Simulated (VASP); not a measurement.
# ZrB (Fm-3m) in VASP: a series of runs, part 2 of 2

VASP 6.6.1.

### Step 3. Single point, PBE

This run uses another cell than the first one, of 14.60 Å³/atom, 0.990 times its volume.

File INCAR:

```
SYSTEM = ZrB
PREC = Accurate ; ENCUT = 500
EDIFF = 1E-6 ; ISMEAR = -1
SIGMA = 0.05 ; LREAL = .False.
LASPH = .True. ; NELM = 120
ALGO = Normal ; ISIF = 2
LWAVE = .False. ; LCHARG = .False.
GGA = PE ; NBANDS = 14
GGA_COMPAT = .False.
```

File KPOINTS:

```
regular mesh
0
Gamma
  8 8 8
  0 0 0
```

File POSCAR:

```
ZrB
1.0
    0.0000000000      2.4442546170      2.4442546170
    2.4442546170      0.0000000000      2.4442546170
    2.4442546170      2.4442546170      0.0000000000
Zr B
1 1
Direct
    0.0000000000      0.0000000000      0.0000000000
    0.5000000000      0.5000000000      0.5000000000
```

Potentials or basis: VASP PAW PBE potentials, release 64 (Zr_sv, B).

Launch:

```
$ cat potpaw_PBE.64/Zr_sv/POTCAR potpaw_PBE.64/B/POTCAR > POTCAR
$ mpirun -np 1 vasp_std > vasp.out
```

OUTCAR:

```text
SYSTEM = ZrB
   PREC = Accurate
   ENCUT = 500
   EDIFF = 1E-6
   ISMEAR = -1
   LREAL = .False.
   LASPH = .True.
   NELM = 120
   ISIF = 2
   GGA = PE

 ion  position               nearest neighbor table
   1  0.000  0.000  0.000-   2 2.44   2 2.44   2 2.44   2 2.44   2 2.44   2 2.44
   2  0.500  0.500  0.500-   1 2.44   1 2.44   1 2.44   1 2.44   1 2.44   1 2.44

  LATTYP: Found a face centered cubic cell.
 ALAT       =     4.8885092340

  Lattice vectors:

 A1 = (   0.0000000000,   2.4442546170,   2.4442546170)
 A2 = (   2.4442546170,   0.0000000000,   2.4442546170)
 A3 = (   2.4442546170,   2.4442546170,   0.0000000000)

Analysis of symmetry for initial positions (statically):
=====================================================================
 Subroutine PRICEL returns:
 Original cell was already a primitive cell.

 Routine SETGRP: Setting up the symmetry group for a
 face centered cubic supercell.

 Subroutine GETGRP returns: Found 48 space group operations
 (whereof 48 operations were pure point group operations)
 out of a pool of 48 trial point group operations.

The static configuration has the point symmetry O_h .

Analysis of symmetry for dynamics (positions and initial velocities):
=====================================================================
 Subroutine PRICEL returns:
 Original cell was already a primitive cell.

 Routine SETGRP: Setting up the symmetry group for a
 face centered cubic supercell.

 Subroutine GETGRP returns: Found 48 space group operations
 (whereof 48 operations were pure point group operations)
 out of a pool of 48 trial point group operations.

The dynamic configuration has the point symmetry O_h .

 Subroutine INISYM returns: Found 48 space group operations
 (whereof 48 operations are pure point group operations),
 and found     1 'primitive' translations

----------------------------------------------------------------------------------------

                                     Primitive cell

  volume of cell :      29.2058

  direct lattice vectors                    reciprocal lattice vectors
     0.000000000  2.444254617  2.444254617    -0.204561340  0.204561340  0.204561340
     2.444254617  0.000000000  2.444254617     0.204561340 -0.204561340  0.204561340
     2.444254617  2.444254617  0.000000000     0.204561340  0.204561340 -0.204561340

  length of vectors
     3.456698029  3.456698029  3.456698029     0.354310634  0.354310634  0.354310634

  position of ions in fractional coordinates (direct lattice)
     0.000000000  0.000000000  0.000000000
     0.500000000  0.500000000  0.500000000

  ion indices of the primitive-cell ions
   primitive index   ion index
                 1           1
                 2           2

----------------------------------------------------------------------------------------

 KPOINTS: regular mesh

Automatic generation of k-mesh.
 Grid dimensions read from file:
 generate k-points for:    8    8    8

 Generating k-lattice:

[... 22 lines left out ...]
  0.500000  0.000000  0.000000      4.000000
  0.125000  0.125000  0.000000      6.000000
[... 16 lines left out ...]
  0.500000  0.250000  0.125000     48.000000
 -0.375000  0.250000  0.125000     24.000000
 [... further k-points ...]
   k-points           NKPTS =     29   k-points in BZ     NKDIM =     29   number of bands    NBANDS=     14
   number of dos      NEDOS =    301   number of ions     NIONS =      2
   total plane-waves  NPLWV =  21952
   dimension x,y,z NGX =    28 NGY =   28 NGZ =   28
   dimension x,y,z NGXF=    56 NGYF=   56 NGZF=   56
   ions per type =               1   1
   NGX,Y,Z   is equivalent  to a cutoff of  13.47, 13.47, 13.47 a.u.
   NGXF,Y,Z  is equivalent  to a cutoff of  26.93, 26.93, 26.93 a.u.
 SYSTEM =  ZrB
   PREC   = accura    normal or accurate (medium, high low for compatibility)
   ISTART =      0    job   : 0-new  1-cont  2-samecut
   ICHARG =      2    charge: 1-file 2-atom 10-const
   ISPIN  =      1    spin polarized calculation?
   LNONCOLLINEAR =      F non collinear calculations
   LSORBIT =      F    spin-orbit coupling
   LASPH  =      T    aspherical Exc in radial PAW
   ENCUT  =  500.0 eV  36.75 Ry    6.06 a.u.   6.30  6.30  6.30*2*pi/ulx,y,z
   NELM   =    120;   NELMIN=  2; NELMDL= -5     # of ELM steps
   EDIFF  = 0.1E-05   stopping-criterion for ELM
   LREAL  =      F    real-space projection
   EDIFFG = 0.1E-04   stopping-criterion for IOM
   NSW    =      0    number of steps for IOM
   IBRION =     -1    ionic relax: 0-MD 1-quasi-New 2-CG
   NFREE  =      0    steps in history (QN), initial steepest desc. (CG)
   ISIF   =      2    stress and relaxation
   ISYM   =      2    0-nonsym 1-usesym 2-fastsym
   POTIM  = 0.5000    time-step for ionic-motion
   TEBEG  =    0.0;   TEEND  =   0.0 temperature during run
   PSTRESS=    0.0 pullay stress
   NELECT =      15.0000    total number of electrons
   NUPDOWN=      -1.0000    fix difference up-down
   EMIN   =  10.00;   EMAX   =-10.00  energy-range for DOS
   EFERMI =   0.00;   METHOD = LEGACY
   ISMEAR =    -1;   SIGMA  =   0.05  broadening in eV -4-tet -1-fermi 0-gaus
   EFERMI_NEDOS =   21; number of points for ismear=-14 and -15
   IALGO  =     38    algorithm
   IMIX   =      4    mixing-type and parameters
     AMIX     =   0.40;   BMIX     =  1.00
     AMIX_MAG =   1.60;   BMIX_MAG =  1.00
  volume/ion in A,a.u.               =      14.60        98.55
  Fermi-wavevector in a.u.,A,eV,Ry     =   1.311039  2.477504 23.385995  1.718822
  Thomas-Fermi vector in A             =   2.441528
   LORBIT       =      0    0 simple, 1 ext, 2 COOP (PROOUT), +10 PAW based schemes
   GGA     = PE    functional components
   LHFCALC =     F    Hartree Fock is set to
   AEXX    =    0.0000 exact exchange contribution
   IVDW    =     0    specifies the selected vdW correction
   LEPSILON=     F    determine dielectric tensor
   LRPA    =     F    only Hartree local field effects (RPA)
 non-spin polarized calculation
  energy-cutoff  :      500.00
  volume of cell :       29.21
 maximum number of plane-waves:       754
 NGX is ok and might be reduce to    28
   NGX = 13   NGY = 13   NGZ = 13

 number of electron      15.0000000 magnetization

 Free energy of the ion-electron system (eV)
  ---------------------------------------------------
  ext. energy  EPLUGINS =         0.00000000
  ---------------------------------------------------
  free energy    TOTEN  =       -16.00157532 eV

  energy without entropy =      -15.99077606  energy(sigma->0) =      -15.99617569

 E-fermi :   7.5675     XC(G=0): -11.5177

 val. band max:        7.5115806442   @ k =   0.5000   0.2500   0.0000
 cond. band min:       7.6092447267   @ k =   0.3750   0.2500   0.1250
 fundamental gap:      0.0976640825
 Fermi energy:         7.5674698448

 k-point     1 :       0.0000    0.0000    0.0000
  band No.  band energies     occupation
      1     -39.9014      2.00000
      2     -17.7239      2.00000
      3     -17.7239      2.00000
      4     -17.7239      2.00000
      5      -0.5165      2.00000
      6       9.2963      0.00000
      7       9.2963      0.00000
      8       9.2963      0.00000
      9      10.7111      0.00000
     10      10.7111      0.00000
     11      10.9941      0.00000
     12      10.9941      0.00000
     13      10.9941      0.00000
     14      18.2446      0.00000
[... 377 lines left out ...]
      1     -39.8308      2.00000
      2     -18.2010      2.00000
      3     -17.9308      2.00000
      4     -17.8314      2.00000
      5       2.7106      2.00000
      6       4.7023      2.00000
      7       6.5307      2.00000
      8       6.8791      2.00000
      9      11.8865      0.00000
     10      11.9680      0.00000
     11      13.3313      0.00000
     12      16.6776      0.00000
     13      16.7860      0.00000
     14      18.2246      0.00000

 [... further k-points ...]

------------------------ aborting loop because EDIFF is reached ----------------------------------------

  FORCE on cell =-STRESS in cart. coord.  units (eV):
  Direction    XX          YY          ZZ          XY          YZ          ZX
  --------------------------------------------------------------------------------------
  -------------------------------------------------------------------------------------
  Total        0.3229814      0.3229814      0.3229814      0.0000000      0.0000000     -0.0000000
  in kB       17.7181663     17.7181663     17.7181663      0.0000000      0.0000000     -0.0000000
  external PRESSURE =      17.7181663 kB  Pullay stress =       0.0000000 kB

 VOLUME and BASIS-vectors are now :
 -----------------------------------------------------------------------------
  energy-cutoff  :      500.00
  volume of cell :       29.21
      direct lattice vectors                 reciprocal lattice vectors
     0.000000000  2.444254617  2.444254617    -0.204561340  0.204561340  0.204561340
     2.444254617  0.000000000  2.444254617     0.204561340 -0.204561340  0.204561340
     2.444254617  2.444254617  0.000000000     0.204561340  0.204561340 -0.204561340

 POSITION                                       TOTAL-FORCE (eV/Angst)
 -----------------------------------------------------------------------------------
      0.00000      0.00000      0.00000         0.000000     -0.000000      0.000000
      2.44425      2.44425      2.44425        -0.000000      0.000000     -0.000000
 -----------------------------------------------------------------------------------
    total drift:                               -0.000000      0.000000      0.000000

  FREE ENERGIE OF THE ION-ELECTRON SYSTEM (eV)
  ---------------------------------------------------
  free  energy   TOTEN  =       -16.0015753181 eV

  energy  without entropy=      -15.9907760601  energy(sigma->0) =      -15.99617569
```

OSZICAR:

```text
N       E                     dE             d eps       ncg     rms          rms(c)
DAV:   1     0.889308676934E+02    0.88931E+02   -0.76626E+03   812   0.985E+02
DAV:   2    -0.139169565126E+02   -0.10285E+03   -0.97851E+02   992   0.271E+02
DAV:   3    -0.178285972556E+02   -0.39116E+01   -0.38703E+01  1252   0.451E+01
DAV:   4    -0.178838869558E+02   -0.55290E-01   -0.55269E-01   972   0.526E+00
DAV:   5    -0.178849299317E+02   -0.10430E-02   -0.10430E-02  1208   0.510E-01    0.172E+01
DAV:   6    -0.160025952282E+02    0.18823E+01   -0.28075E+00   944   0.145E+01    0.586E+00
DAV:   7    -0.160004953552E+02    0.20999E-02   -0.28357E-01  1140   0.356E+00    0.272E+00
DAV:   8    -0.160022924105E+02   -0.17971E-02   -0.34630E-02  1012   0.154E+00    0.290E-01
DAV:   9    -0.160014854695E+02    0.80694E-03   -0.38348E-03   970   0.386E-01    0.154E-01
DAV:  10    -0.160015856925E+02   -0.10022E-03   -0.49989E-04   908   0.248E-01    0.401E-02
DAV:  11    -0.160015768240E+02    0.88684E-05   -0.31822E-05  1046   0.444E-02    0.440E-03
DAV:  12    -0.160015752921E+02    0.15319E-05   -0.17306E-06   736   0.137E-02    0.408E-03
DAV:  13    -0.160015753181E+02   -0.25969E-07   -0.16292E-07   508   0.426E-03
   1 F= -.16001575E+02 E0= -.15996176E+02  d E =-.107993E-01
```

stdout:

```text
POSCAR found type information on POSCAR ZrB
 POSCAR found :  2 types and       2 ions
 scaLAPACK will be used
 LDA part: xc-table for (Slater+PW92), standard interpolation
 POSCAR, INCAR and KPOINTS ok, starting setup
 FFT: planning ... GRIDC
 FFT: planning ... GRID_SOFT
 FFT: planning ... GRID
 WAVECAR not read
 entering main loop
```

Run time: 10 s. Hardware: 1 thread of Intel Xeon 6975P-C (Granite Rapids), shared host; peak memory 0.15 GiB.

Results:

* Free energy: -16.0016 eV
* Pressure: 1.8 GPa

Levels at points of the mesh, in eV from the Fermi level:
| k point | band 4 | band 5 | band 6 | band 7 | band 8 | band 9 | band 10 | band 11 | band 12 | band 13 |
| --- | --- | --- | --- | --- | --- | --- | --- | --- | --- | --- |
| (0.00, 0.00, 0.00) | -25.29 | -8.08 | 1.73 | 1.73 | 1.73 | 3.14 | 3.14 | 3.43 | 3.43 | 3.43 |
| (0.50, 0.00, 0.00) | -25.35 | -4.18 | -3.85 | -1.19 | -1.19 | 4.84 | 4.84 | 6.13 | 7.51 | 11.38 |
| (0.50, 0.50, 0.00) | -25.49 | -6.15 | -0.82 | -0.79 | 2.05 | 2.05 | 4.57 | 5.76 | 5.76 | 8.66 |

### Step 4. Single point, PBE

File INCAR:

```
PREC     = Accurate       # precision mode
ENCUT    = 500            # plane-wave cutoff, eV
EDIFF    = 1E-6           # SCF threshold, eV
ISMEAR   = -1             # smearing method
SIGMA    = 0.05           # smearing width, eV
LREAL    = F              # projectors in reciprocal space
LASPH    = T              # aspherical terms in the spheres
NELM     = 120            # most SCF steps
ALGO     = Normal         # electronic algorithm
ISIF     = 2              # what is computed and relaxed
LWAVE    = F              # write WAVECAR
LCHARG   = F              # write CHGCAR
GGA      = PE             # functional
NBANDS   = 14             # bands
GGA_COMPAT= F
```

File KPOINTS:

```
regular mesh
0
Gamma
  8 8 8
```

File POSCAR:

```
ZrB
1.0
    0.0000000000      2.4524568752      2.4524568752
    2.4524568752      0.0000000000      2.4524568752
    2.4524568752      2.4524568752      0.0000000000
Zr B
1 1
Direct
    0.0000000000      0.0000000000      0.0000000000
    0.5000000000      0.5000000000      0.5000000000
```

Potentials or basis: VASP PAW PBE potentials, release 64 (Zr_sv, B).

Launch:

```
$ cat potpaw_PBE.64/Zr_sv/POTCAR potpaw_PBE.64/B/POTCAR > POTCAR
$ mpirun -np 1 vasp_std > vasp.out
```

OUTCAR:

```text
PREC = Accurate
   ENCUT = 500
   EDIFF = 1E-6
   ISMEAR = -1
   LREAL = F
   LASPH = T
   NELM = 120
   ISIF = 2
   GGA = PE

 ion  position               nearest neighbor table
   1  0.000  0.000  0.000-   2 2.45   2 2.45   2 2.45   2 2.45   2 2.45   2 2.45
   2  0.500  0.500  0.500-   1 2.45   1 2.45   1 2.45   1 2.45   1 2.45   1 2.45

  LATTYP: Found a face centered cubic cell.
 ALAT       =     4.9049137504

  Lattice vectors:

 A1 = (   0.0000000000,   2.4524568752,   2.4524568752)
[... 593 lines left out ...]

------------------------ aborting loop because EDIFF is reached ----------------------------------------

  FORCE on cell =-STRESS in cart. coord.  units (eV):
  Direction    XX          YY          ZZ          XY          YZ          ZX
  --------------------------------------------------------------------------------------
  -------------------------------------------------------------------------------------
  Total        0.0228714      0.0228714      0.0228714     -0.0000000      0.0000000     -0.0000000
  in kB        1.2421382      1.2421382      1.2421382     -0.0000000      0.0000000     -0.0000000
  external PRESSURE =       1.2421382 kB  Pullay stress =       0.0000000 kB

 VOLUME and BASIS-vectors are now :
 -----------------------------------------------------------------------------
  energy-cutoff  :      500.00
  volume of cell :       29.50
      direct lattice vectors                 reciprocal lattice vectors
     0.000000000  2.452456875  2.452456875    -0.203877183  0.203877183  0.203877183
     2.452456875  0.000000000  2.452456875     0.203877183 -0.203877183  0.203877183
     2.452456875  2.452456875  0.000000000     0.203877183  0.203877183 -0.203877183

 POSITION                                       TOTAL-FORCE (eV/Angst)
 -----------------------------------------------------------------------------------
      0.00000      0.00000      0.00000        -0.000000     -0.000000      0.000000
      2.45246      2.45246      2.45246         0.000000      0.000000     -0.000000
 -----------------------------------------------------------------------------------
    total drift:                               -0.000000      0.000000      0.000000

  FREE ENERGIE OF THE ION-ELECTRON SYSTEM (eV)
  ---------------------------------------------------
  free  energy   TOTEN  =       -16.0034408886 eV

  energy  without entropy=      -15.9926010607  energy(sigma->0) =      -15.99802097
```

OSZICAR:

```text
N       E                     dE             d eps       ncg     rms          rms(c)
DAV:   1     0.894116897900E+02    0.89412E+02   -0.75250E+03   812   0.990E+02
DAV:   2    -0.140175864750E+02   -0.10343E+03   -0.97771E+02   998   0.271E+02
DAV:   3    -0.178249762603E+02   -0.38074E+01   -0.37289E+01  1290   0.433E+01
DAV:   4    -0.178958122396E+02   -0.70836E-01   -0.70824E-01   934   0.560E+00
DAV:   5    -0.178971681218E+02   -0.13559E-02   -0.13559E-02  1236   0.573E-01    0.168E+01
DAV:   6    -0.160043061508E+02    0.18929E+01   -0.28354E+00   938   0.145E+01    0.570E+00
DAV:   7    -0.160026940787E+02    0.16121E-02   -0.28158E-01  1116   0.354E+00    0.266E+00
DAV:   8    -0.160041509058E+02   -0.14568E-02   -0.34750E-02  1000   0.153E+00    0.278E-01
DAV:   9    -0.160033540592E+02    0.79685E-03   -0.38532E-03   970   0.388E-01    0.154E-01
DAV:  10    -0.160034508388E+02   -0.96780E-04   -0.50192E-04   932   0.249E-01    0.386E-02
DAV:  11    -0.160034423816E+02    0.84572E-05   -0.32174E-05  1034   0.447E-02    0.454E-03
DAV:  12    -0.160034408628E+02    0.15188E-05   -0.18013E-06   812   0.141E-02    0.435E-03
DAV:  13    -0.160034408886E+02   -0.25806E-07   -0.14870E-07   484   0.403E-03
   1 F= -.16003441E+02 E0= -.15998021E+02  d E =-.108398E-01
```

Wall time 8.2 s (1 thread of Intel Xeon 6975P-C (Granite Rapids), shared host); peak memory 0.15 GiB.

What came out:

| Quantity | Value |
| --- | --- |
| Free energy | -16.0034 eV |
| Pressure | 0.1 GPa |

### Step 5. Single point, PBE

This run uses another cell than the first one, of 14.90 Å³/atom, 1.010 times its volume.

File INCAR:

```
PREC = Accurate ; ENCUT = 500
EDIFF = 1E-6 ; ISMEAR = -1
SIGMA = 0.05 ; LREAL = F
LASPH = T ; NELM = 120
ALGO = Normal ; ISIF = 2
LWAVE = F ; LCHARG = T
GGA = PE ; LELF = T
LVHAR = T ; NBANDS = 14
GGA_COMPAT = F
```

KPOINTS is that of step 4.

File POSCAR:

```
ZrB
1.0
    0.0000000000      2.4606046323      2.4606046323
    2.4606046323      0.0000000000      2.4606046323
    2.4606046323      2.4606046323      0.0000000000
Zr B
1 1
Direct
    0.0000000000      0.0000000000      0.0000000000
    0.5000000000      0.5000000000      0.5000000000
```

Launch:

```
$ cat potpaw_PBE.64/Zr_sv/POTCAR potpaw_PBE.64/B/POTCAR > POTCAR
$ mpirun -np 1 vasp_std > vasp.out
```

It took 9 s on 1 thread of Intel Xeon 6975P-C (Granite Rapids), shared host; peak memory 0.16 GiB.

The run converged. Its results:

| Item | Value |
| --- | --- |
| Free energy | -16.0023 eV |
| Pressure | -1.4 GPa |

Levels at points of the mesh, in eV from the Fermi level:
```
           k point  band 4  band 5  band 6  band 7  band 8  band 9  band 10  band 11  band 12  band 13
(0.00, 0.00, 0.00)  -25.39   -8.04    1.70    1.70    1.70    3.08     3.08     3.38     3.38     3.38
(0.50, 0.00, 0.00)  -25.44   -4.23   -3.80   -1.17   -1.17    4.72     4.72     5.98     7.42    11.14
(0.50, 0.50, 0.00)  -25.57   -6.10   -0.84   -0.78    1.99    1.99     4.47     5.62     5.62     8.42
```

### Step 6. Summary

```tsv
cell	gap on the mesh (eV)	pressure (GPa)
a = 3.468 Å, angles 60.0°, 2 atoms	none	0.1
a = 3.457 Å, angles 60.0°, 2 atoms	none	1.8
a = 3.480 Å, angles 60.0°, 2 atoms	none	-1.4
```

Alike in all rows: task single point; level PBE; potentials or basis VASP PAW PBE potentials, release 64 (Zr_sv, B); no spin polarisation; k mesh 8 × 8 × 8; cutoff (eV) 500; smearing fermi-dirac 0.05 eV.

Total energies depend on the potentials used, so only differences within one code and one set of settings carry meaning.
